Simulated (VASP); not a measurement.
Set up this calculation in VASP 6.6.1, as the native input.

- Task: single point
- Functional: PBE
- Potentials or basis: VASP PAW PBE potentials, release 64 (Ta_sv_GW, N)
- Cutoff: 520 eV
- k mesh: 10 × 10 × 4
- Occupations: fermi-dirac, width 0.05 eV
- Spin: no spin polarisation
- Hubbard terms: Ta d U = 3.0 eV
- Dipole correction: no
- k mesh for the DOS: 15 × 15 × 6
- Occupations for the DOS: tetrahedron
- Further INCAR settings: ALGO = Normal; EDIFF = 1e-06; NBANDS = 30

Ta3N:

```
Ta N
1.0
     3.03222    0.00000    0.00000
    -1.51611    2.62598    0.00000
     0.00000    0.00000    7.52414
Ta N
3 1
Cartesian
  1.5161 0.8753 6.2155
  0.0000 1.7507 1.3087
  0.0000 0.0000 3.7621
  0.0000 0.0000 0.0000
```

One way to write it, as run:

POSCAR

```
Ta3N
1.0
    3.0322239879      0.0000000000      0.0000000000
   -1.5161119940      2.6259830035      0.0000000000
    0.0000000000      0.0000000000      7.5241370000
Ta N
3 1
Direct
    0.6666666667      0.3333333333      0.8260700000
    0.3333333333      0.6666666667      0.1739300000
    0.0000000000      0.0000000000      0.5000000000
    0.0000000000      0.0000000000      0.0000000000
```

INCAR.step1

```
SYSTEM = Ta3N
PREC     = Accurate       ! precision mode
ENCUT    = 520            ! plane-wave cutoff, eV
EDIFF    = 1E-6           ! SCF threshold, eV
ISMEAR   = -1             ! smearing method
SIGMA    = 0.05           ! smearing width, eV
LREAL    = .False.        ! projectors in reciprocal space
LASPH    = .True.         ! aspherical terms in the spheres
NELM     = 200            ! most SCF steps
ALGO     = Normal         ! electronic algorithm
ISIF     = 2              ! what is computed and relaxed
LWAVE    = .False.        ! write WAVECAR
LCHARG   = .True.         ! write CHGCAR
LMAXMIX  = 4              ! l up to which the mixer works
LDAU     = .True.         ! DFT+U
LDAUTYPE = 2            
LDAUL    = 2 -1           ! shell
LDAUU    = 3 0            ! U, eV
LDAUJ    = 0 0          
LDAUPRINT= 1            
GGA      = PE             ! functional
NBANDS   = 30             ! bands
GGA_COMPAT= .False.      
NEDOS    = 2001           ! points of the DOS
LORBIT   = 11             ! projections on sites
```

KPOINTS.step1

```
regular mesh
0
Gamma
  10 10 4
  0 0 0
```

INCAR.step2

```
SYSTEM = Ta3N
PREC     = Accurate       ! precision mode
ENCUT    = 520            ! plane-wave cutoff, eV
EDIFF    = 1E-6           ! SCF threshold, eV
ISMEAR   = -5             ! smearing method
SIGMA    = 0.05           ! smearing width, eV
LREAL    = .False.        ! projectors in reciprocal space
LASPH    = .True.         ! aspherical terms in the spheres
NELM     = 200            ! most SCF steps
ALGO     = Normal         ! electronic algorithm
ISIF     = 2              ! what is computed and relaxed
LWAVE    = .False.        ! write WAVECAR
LCHARG   = .False.        ! write CHGCAR
LMAXMIX  = 4              ! l up to which the mixer works
LDAU     = .True.         ! DFT+U
LDAUTYPE = 2            
LDAUL    = 2 -1           ! shell
LDAUU    = 3 0            ! U, eV
LDAUJ    = 0 0          
LDAUPRINT= 1            
GGA      = PE             ! functional
LORBIT   = 11             ! projections on sites
NBANDS   = 30             ! bands
NEDOS    = 1001           ! points of the DOS
ICHARG   = 11             ! starting density
GGA_COMPAT= .False.
```

KPOINTS.step2

```
regular mesh
0
Gamma
  15 15 6
  0 0 0
```

Potentials or basis: VASP PAW PBE potentials, release 64 (Ta_sv_GW, N).

Run with:

```sh
$ cat potpaw_PBE.64/Ta_sv_GW/POTCAR potpaw_PBE.64/N/POTCAR > POTCAR
$ cp INCAR.step1 INCAR
$ cp KPOINTS.step1 KPOINTS
$ mpirun -np 1 vasp_std > vasp.out
$ cp INCAR.step2 INCAR
$ cp KPOINTS.step2 KPOINTS
$ mpirun -np 1 vasp_std > vasp.out
```

Results of the run:

```
Valence electrons inside the program's atomic spheres : Ta 11.65, 11.66 (each value once); N 3.79
```

Caveat: U without spin polarisation on a metal has little footing.

It took 4.7 min on 1 thread of Intel(R) Xeon(R) Platinum 8488C (Sapphire Rapids) (shared host), peak memory 0.34 GiB.
